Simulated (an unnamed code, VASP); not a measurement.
# Si7C: VASP beside the unnamed code

```
C Si
1.0
     0.00000   -2.56502   -2.56502
     2.58134    5.16543   -2.60042
     5.17525   -2.59280    2.59280
C Si
1 7
Direct
  0.75084 0.50168 0.24838
  0.49609 0.99218 0.47803
  0.24895 0.49789 0.75065
  0.00255 0.00510 0.01673
  0.80671 0.61342 0.97907
  0.59092 0.18184 0.19400
  0.30064 0.60129 0.39605
  0.05330 0.10659 0.68710
```

Alike in both runs: functional PBEsol; k mesh 10 × 10 × 6; occupations gaussian, width 0.1 eV; no spin polarisation.

The unnamed code relaxed the structure, and its values are those at the end. VASP's run is a single point on that final structure, the one shown.

|  | VASP | unnamed code |
| --- | --- | --- |
| version | VASP 6.6.1 | unnamed code |
| potentials or method | VASP PAW PBE potentials, release 64 (C, Si) | scalar-relativistic, plane waves, PAW |
| plane-wave cutoff (eV) | 600 | 420 |
| valence electrons in the cell | 32 | 32 |

VASP gave:

```
gap on the k mesh at the Fermi level (eV) : none
pressure (GPa)                            : 0.1
```

**Question.** What did the unnamed code give for the same quantities?

**Answer.** gap on the k mesh at the Fermi level (eV): none; pressure (GPa): 0.0.

VASP's potentials were made for PBE, not for PBEsol, and the unnamed code warns of the same on its side. A gap of «none» marks a metal or a gap that the smearing closes. The functional is the same, so the differences come from potentials, cutoffs and numerics.

Cost of the runs:

- unnamed code: 49 s of wall time on 4 threads of an Intel Xeon Platinum 8488C (Sapphire Rapids), started by `dft run input.yaml --threads 4 --pin off --max-ram 12288MiB --backend cpu --events-out ev --progress --plain --runs-dir out`.

Each run was timed once on a host shared with other jobs, which can slow it. The unnamed code's time covers its whole relaxation, of 5 steps. The unnamed code was a development build. These times show the scale of the cost.
